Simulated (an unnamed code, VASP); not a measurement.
Si3S2: VASP beside the unnamed code

```
CELL_PARAMETERS angstrom
-2.44378 2.44378 3.69931
2.44378 -2.44378 3.69931
2.44378 2.44378 -3.69931
ATOMIC_POSITIONS crystal
Si 0.34335 0.34335 0.00000
Si 0.65665 0.65665 0.00000
Si 0.00000 0.00000 0.00000
S 0.50000 0.00000 0.50000
S 0.00000 0.50000 0.50000
```

Alike in both runs: functional PBE; k mesh 12 × 12 × 12; occupations gaussian, width 0.1 eV; no spin polarisation.

The unnamed code relaxed the structure, and its values are those at the end. VASP's run is a single point on that final structure, the one shown.

```csv
,VASP,unnamed code
version,VASP 6.6.1,unnamed code
potentials or method,"VASP PAW PBE potentials, release 64 (Si, S)","scalar-relativistic, plane waves, PAW"
plane-wave cutoff (eV),520,420
valence electrons in the cell,24,24
```

```csv
,VASP,unnamed code,unnamed code less VASP
gap on the k mesh at the Fermi level (eV),none,none,-
pressure (GPa),0.0,0.0,+0.05
```

A gap of «none» marks a metal or a gap that the smearing closes.

Cost of the runs:

- unnamed code: 139 s of wall time on 1 thread of an AMD EPYC (Zen 3), started by `dft run input.yaml --threads 1 --pin off --max-ram 2560MiB --backend cpu --events-out ev --progress --plain --runs-dir out`.

Each run was timed once on a host shared with other jobs, which can slow it. The unnamed code's time covers its whole relaxation, of 4 steps. The unnamed code was a development build.
